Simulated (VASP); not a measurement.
# TiO2 (P1) in VASP: notebook, part 2 of 2

VASP 6.6.1.

**3. Relaxation of cell and atoms, PBE**

INCAR reads:

```
SYSTEM = TiO2
  PREC = Accurate
  ENCUT = 600
  EDIFF = 1E-7
  ISMEAR = -1
  SIGMA = 0.02
  LREAL = .FALSE.
  LASPH = .TRUE.
  NELM = 120
  ALGO = Normal
  ISIF = 3
  LWAVE = .FALSE.
  LCHARG = .FALSE.
  GGA = PE
  IBRION = 2
  NSW = 100
  EDIFFG = -0.002
  GGA_COMPAT = .FALSE.
  NELMIN = 4
```

KPOINTS reads:

```
regular mesh
0
G
  3 3 5
  0 0 0
```

POSCAR reads:

```
TiO2
1.0
    4.5962600000     -0.1317250000     -0.0660630000
   -0.1317250000      4.6569960000     -0.0428510000
   -0.0422860000     -0.0274290000      3.0008300000
Ti O
2 4
Direct
   -0.0211930000     -0.0081802000      0.0225055000
    0.5110768000      0.5082384000      0.5152237000
    0.3161293000      0.3069830000      0.0048299000
    0.6942011000      0.7023125000     -0.0121499000
    0.2109133000      0.8109579000      0.4902951000
    0.8234298000      0.1945461000      0.4962048000
```

Potentials or basis: VASP PAW PBE potentials, release 64 (Ti_sv, O).

Command:

```
> cat potpaw_PBE.64/Ti_sv/POTCAR potpaw_PBE.64/O/POTCAR > POTCAR
> mpirun -np 1 vasp_std > vasp.out
```

OUTCAR:

```text
SYSTEM = TiO2
   PREC = Accurate
   ENCUT = 600
   EDIFF = 1E-7
   ISMEAR = -1
   LREAL = .FALSE.
   LASPH = .TRUE.
   NELM = 120
   ISIF = 3
   GGA = PE
   IBRION = 2
   NSW = 100
   EDIFFG = -0.002
   NELMIN = 4

 ion  position               nearest neighbor table
   1  0.979  0.992  0.023-   4 1.82   6 1.87   5 1.97   6 1.99   3 2.08   5 2.13
   2  0.511  0.508  0.515-   4 1.83   3 1.95   3 1.97   4 2.02   5 2.03   6 2.11
   3  0.316  0.307  0.005-   2 1.95   2 1.97   1 2.08
   4  0.694  0.702  0.988-   1 1.82   2 1.83   2 2.02
   5  0.211  0.811  0.490-   1 1.97   2 2.03   1 2.13
   6  0.823  0.195  0.496-   1 1.87   1 1.99   2 2.11

  LATTYP: Found a triclinic cell.
 ALAT       =     4.5986217265
 B/A-ratio  =     1.4633742071
 C/A-ratio  =     0.6526419090
 COS(alpha) =     0.0068442528
 COS(beta)  =     0.0281842247
 COS(gamma) =     0.7226476542

  Lattice vectors:

 A1 = (   4.5962600000,  -0.1317250000,  -0.0660630000)
 A2 = (   4.7279850000,  -4.7887210000,  -0.0232120000)
 A3 = (   0.0422860000,   0.0274290000,  -3.0008300000)

Analysis of symmetry for initial positions (statically):
=====================================================================
 Subroutine PRICEL returns:
 Original cell was already a primitive cell.

 Routine SETGRP: Setting up the symmetry group for a
 triclinic supercell.

 Subroutine GETGRP returns: Found  1 space group operations
 (whereof  1 operations were pure point group operations)
 out of a pool of  2 trial point group operations.

The static configuration has the point symmetry C_1 .

Analysis of symmetry for dynamics (positions and initial velocities):
=====================================================================
 Subroutine PRICEL returns:
 Original cell was already a primitive cell.

 Routine SETGRP: Setting up the symmetry group for a
 triclinic supercell.

 Subroutine GETGRP returns: Found  1 space group operations
 (whereof  1 operations were pure point group operations)
 out of a pool of  2 trial point group operations.

The dynamic configuration has the point symmetry C_1 .

 Subroutine INISYM returns: Found  1 space group operations
 (whereof  1 operations are pure point group operations),
 and found     1 'primitive' translations

----------------------------------------------------------------------------------------

                                     Primitive cell

  volume of cell :      64.1611

  direct lattice vectors                    reciprocal lattice vectors
     4.596260000 -0.131725000 -0.066063000     0.217790494  0.006189051  0.003125551
    -0.131725000  4.656996000 -0.042851000     0.006189052  0.214924636  0.002051725
    -0.042286000 -0.027429000  3.000830000     0.004883016  0.003205314  0.333339243

  length of vectors
     4.598621726  4.659055637  3.001253262     0.217900832  0.215023518  0.333390415

  position of ions in fractional coordinates (direct lattice)
     0.978807000  0.991819800  0.022505500
     0.511076800  0.508238400  0.515223700
     0.316129300  0.306983000  0.004829900
     0.694201100  0.702312500  0.987850100
     0.210913300  0.810957900  0.490295100
     0.823429800  0.194546100  0.496204800

  ion indices of the primitive-cell ions
   primitive index   ion index
[... 32 lines left out ...]

 Following reciprocal coordinates:
            Coordinates               Weight
  0.000000  0.000000  0.000000      1.000000
  0.333333  0.000000 -0.000000      2.000000
  0.000000  0.333333 -0.000000      2.000000
  0.333333  0.333333  0.000000      2.000000
 -0.333333  0.333333  0.000000      2.000000
  0.000000  0.000000  0.200000      2.000000
[... 15 lines left out ...]
  0.333333 -0.333333  0.400000      2.000000
 -0.333333 -0.333333  0.400000      2.000000
   k-points           NKPTS =     23   k-points in BZ     NKDIM =     23   number of bands    NBANDS=     28
   number of dos      NEDOS =    301   number of ions     NIONS =      6
   total plane-waves  NPLWV =  38400
   dimension x,y,z NGX =    40 NGY =   40 NGZ =   24
   dimension x,y,z NGXF=    80 NGYF=   80 NGZF=   48
   ions per type =               2   4
   NGX,Y,Z   is equivalent  to a cutoff of  14.46, 14.27, 13.29 a.u.
   NGXF,Y,Z  is equivalent  to a cutoff of  28.92, 28.55, 26.59 a.u.
 SYSTEM =  TiO2
   PREC   = accura    normal or accurate (medium, high low for compatibility)
   ISTART =      0    job   : 0-new  1-cont  2-samecut
   ICHARG =      2    charge: 1-file 2-atom 10-const
   ISPIN  =      1    spin polarized calculation?
   LNONCOLLINEAR =      F non collinear calculations
   LSORBIT =      F    spin-orbit coupling
   LASPH  =      T    aspherical Exc in radial PAW
   ENCUT  =  600.0 eV  44.10 Ry    6.64 a.u.   9.18  9.31  5.99*2*pi/ulx,y,z
   NELM   =    120;   NELMIN=  4; NELMDL= -5     # of ELM steps
   EDIFF  = 0.1E-06   stopping-criterion for ELM
   LREAL  =      F    real-space projection
   EDIFFG = -.2E-02   stopping-criterion for IOM
   NSW    =    100    number of steps for IOM
   IBRION =      2    ionic relax: 0-MD 1-quasi-New 2-CG
   NFREE  =      1    steps in history (QN), initial steepest desc. (CG)
   ISIF   =      3    stress and relaxation
   ISYM   =      2    0-nonsym 1-usesym 2-fastsym
   POTIM  = 0.5000    time-step for ionic-motion
   TEBEG  =    0.0;   TEEND  =   0.0 temperature during run
   PSTRESS=    0.0 pullay stress
   NELECT =      48.0000    total number of electrons
   NUPDOWN=      -1.0000    fix difference up-down
   EMIN   =  10.00;   EMAX   =-10.00  energy-range for DOS
   EFERMI =   0.00;   METHOD = LEGACY
   ISMEAR =    -1;   SIGMA  =   0.02  broadening in eV -4-tet -1-fermi 0-gaus
   EFERMI_NEDOS =   21; number of points for ismear=-14 and -15
   IALGO  =     38    algorithm
   IMIX   =      4    mixing-type and parameters
     AMIX     =   0.40;   BMIX     =  1.00
     AMIX_MAG =   1.60;   BMIX_MAG =  1.00
  volume/ion in A,a.u.               =      10.69        72.16
  Fermi-wavevector in a.u.,A,eV,Ry     =   1.486157  2.808429 30.050672  2.208662
  Thomas-Fermi vector in A             =   2.599478
   LORBIT       =      0    0 simple, 1 ext, 2 COOP (PROOUT), +10 PAW based schemes
   GGA     = PE    functional components
   LHFCALC =     F    Hartree Fock is set to
   AEXX    =    0.0000 exact exchange contribution
   IVDW    =     0    specifies the selected vdW correction
   LEPSILON=     F    determine dielectric tensor
   LRPA    =     F    only Hartree local field effects (RPA)
 conjugate gradient relaxation of ions
 non-spin polarized calculation
  energy-cutoff  :      600.00
  volume of cell :       64.16
 maximum number of plane-waves:      2159
 NGX is ok and might be reduce to    40

--------------------------------------- Ionic step        1  -------------------------------------------

 number of electron      48.0000000 magnetization

 Free energy of the ion-electron system (eV)
  ---------------------------------------------------
  ext. energy  EPLUGINS =         0.00000000
  ---------------------------------------------------
  free energy    TOTEN  =       -53.19827632 eV

  energy without entropy =      -53.19827632  energy(sigma->0) =      -53.19827632

------------------------ aborting loop because EDIFF is reached ----------------------------------------

  FORCE on cell =-STRESS in cart. coord.  units (eV):
  Direction    XX          YY          ZZ          XY          YZ          ZX
  --------------------------------------------------------------------------------------
  -------------------------------------------------------------------------------------
  Total        1.6725505      1.6709356      0.3325242      5.6703502      2.2510501      1.8407854
  in kB       41.7655327     41.7252052      8.3035165    141.5952393     56.2113393     45.9665517
  external PRESSURE =      30.5980848 kB  Pullay stress =       0.0000000 kB
[... 101 lines left out ...]
  FREE ENERGIE OF THE ION-ELECTRON SYSTEM (eV)
  ---------------------------------------------------
  free  energy   TOTEN  =       -53.6426722905 eV

  energy  without entropy=      -53.6426722905  energy(sigma->0) =      -53.64267229

[... ionic steps 4 to 45 ...]

--------------------------------------- Ionic step       46  -------------------------------------------

 number of electron      48.0000012 magnetization

------------------------ aborting loop because EDIFF is reached ----------------------------------------
[... 75 lines left out ...]
--------------------------------------- Ionic step       48  -------------------------------------------

 number of electron      48.0000012 magnetization

 Free energy of the ion-electron system (eV)
  ---------------------------------------------------
  ext. energy  EPLUGINS =         0.00000000
  ---------------------------------------------------
  free energy    TOTEN  =       -53.68674046 eV

  energy without entropy =      -53.68674046  energy(sigma->0) =      -53.68674046

 E-fermi :   4.9645     XC(G=0): -11.2419

 val. band max:        4.4769160463   @ k =   0.0000   0.0000   0.0000
 cond. band min:       6.5686813374   @ k =  -0.3333   0.3333   0.0000
 fundamental gap:      2.0917652911
 Fermi energy:         4.9644587006

 k-point     1 :       0.0000    0.0000    0.0000
  band No.  band energies     occupation
      1     -52.4153      2.00000
      2     -52.4008      2.00000
      3     -28.7078      2.00000
      4     -28.7076      2.00000
      5     -28.5560      2.00000
      6     -28.5553      2.00000
[... 735 lines left out ...]
  FREE ENERGIE OF THE ION-ELECTRON SYSTEM (eV)
  ---------------------------------------------------
  free  energy   TOTEN  =       -53.6867404627 eV

  energy  without entropy=      -53.6867404627  energy(sigma->0) =      -53.68674046

 reached required accuracy - stopping structural energy minimisation
```

Run time: 21 min. Hardware: 1 thread of Intel Xeon 8259CL, shared host; peak memory 0.22 GiB.

What came out:

```yaml
Free_energy: -53.6867 eV
Relaxed_volume: 10.73 Å³/atom
Relaxed_cell: a = 4.650 Å, b = 4.649 Å, c = 2.977 Å, α = 89.99°, β = 89.99°, γ = 90.00°
Space_group_after_relaxing_to_0.1_Å: P4_2nm (No. 102)
Energy_gained_by_relaxing: 81.4 meV/atom
Ionic_steps: 48
Pressure_after_relaxing: 0.0 GPa
Band_gap_on_the_k_mesh: 2.09 eV (least direct gap 2.12 eV)
```

The path:
| step | energy change (eV) | largest force (eV/Å) | pressure (GPa) | volume (Å³) |
| --- | --- | --- | --- | --- |
| 1 | 0.0000 | 3.0507 | 3.06 | 64.16 |
| 3 | -0.4444 | 0.5077 | -2.63 | 65.17 |
| 5 | -0.4709 | 0.2406 | 2.23 | 63.74 |
| 7 | -0.4816 | 0.1399 | -0.31 | 64.35 |
| 9 | -0.4839 | 0.0739 | 0.04 | 64.26 |
| 11 | -0.4847 | 0.0530 | -0.04 | 64.28 |
| 13 | -0.4850 | 0.0366 | 0.03 | 64.24 |
| 15 | -0.4852 | 0.0500 | 0.06 | 64.22 |
| 17 | -0.4858 | 0.0827 | -0.32 | 64.28 |
| 19 | -0.4861 | 0.0762 | -0.16 | 64.23 |
| 21 | -0.4865 | 0.0600 | 0.12 | 64.17 |
| 23 | -0.4868 | 0.0540 | -0.01 | 64.22 |
| 25 | -0.4873 | 0.0451 | -0.01 | 64.27 |
| 27 | -0.4877 | 0.0393 | 0.02 | 64.30 |
| 29 | -0.4882 | 0.0377 | 0.02 | 64.35 |
| 31 | -0.4884 | 0.0246 | 0.00 | 64.38 |
| 33 | -0.4884 | 0.0123 | -0.01 | 64.39 |
| 35 | -0.4884 | 0.0078 | 0.01 | 64.38 |
| 37 | -0.4884 | 0.0078 | -0.02 | 64.38 |
| 39 | -0.4885 | 0.0049 | 0.01 | 64.36 |
| 41 | -0.4885 | 0.0049 | 0.04 | 64.35 |
| 43 | -0.4885 | 0.0056 | 0.02 | 64.35 |
| 45 | -0.4885 | 0.0034 | -0.01 | 64.36 |
| 47 | -0.4885 | 0.0022 | 0.00 | 64.36 |
| 48 | -0.4885 | 0.0020 | 0.00 | 64.36 |

Final structure:
```
Ti O
1.0
     4.64968   -0.00090    0.00004
     0.00111    4.64886    0.00077
     0.00038    0.00013    2.97749
Ti O
2 4
Direct
  0.00578 0.00262 0.02783
  0.50571 0.50264 0.52745
  0.31000 0.30655 0.99038
  0.70153 0.69825 0.99040
  0.20155 0.80653 0.49039
  0.80999 0.19826 0.49045
```

Levels at points of the mesh, in eV from the valence-band top:
| k point | band 21 | band 22 | band 23 | band 24 | band 25 | band 26 | band 27 | band 28 |
| --- | --- | --- | --- | --- | --- | --- | --- | --- |
| (0.00, 0.00, 0.00) | -0.86 | -0.54 | -0.54 | 0.00 | 2.12 | 2.27 | 2.44 | 2.67 |

Caveat: the k points lie up to 0.45 Å⁻¹ apart in the final cell.
